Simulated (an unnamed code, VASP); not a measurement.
CdTeH2: VASP beside the unnamed code

```
Cd Te H
1.0
     4.67955    0.00000    0.00000
    -2.33977    4.05261    0.00000
     0.00000    0.00000   18.52995
Cd Te H
1 1 2
Direct
  0.33333 0.66667 0.24447
  0.66667 0.33333 0.21587
  0.88594 0.11406 0.32056
  0.11406 0.88594 0.32056
```

Alike in both runs: task single point; functional PBE; dispersion D3(BJ); k mesh 6 × 6 × 1; occupations gaussian, width 0.05 eV; no spin polarisation.

```csv
,VASP,unnamed code
version,VASP 6.6.1,unnamed code
potentials or method,"VASP PAW PBE potentials, release 64 (Cd, Te, H), cutoff 400 eV","scalar-relativistic, plane waves, PAW"
valence electrons in the cell,20,38
```

|  | VASP | unnamed code | unnamed code less VASP |
| --- | --- | --- | --- |
| gap on the k mesh at the Fermi level (eV) | 0.84 | 0.84 | +0.003 |
| least direct gap on the mesh (eV) | 1.11 | 1.11 | -0.005 |
| rms of the force components (eV/Å) | 0.677 | 0.675 | -0.0022 |

Atom by atom the forces differ by 0.005 eV/Å (rms over components). VASP's potentials hold 20 valence electrons a cell and the unnamed code's 38, so a difference there can come from the potentials and not from the codes.

Spin-orbit coupling is off throughout.

Cost of the runs:

|  | VASP | unnamed code |
| --- | --- | --- |
| wall time | not given | 12 s |
| run on | 1 core | 1 thread |
| processor | Intel Xeon 6975P-C (Granite Rapids) | Intel Xeon Platinum 8259CL (Skylake/Cascade Lake) |
| launch command | `mpirun -np 1 vasp_std > vasp.out` | `dft run input.yaml --threads 1 --pin off --max-ram 3072MiB --backend cpu --events-out ev --progress --plain --runs-dir out` |

Each time is that of a single run on a shared host, so it is rough. A time includes anything else that the run computed. The unnamed code was a development build. These times show the scale of the cost.
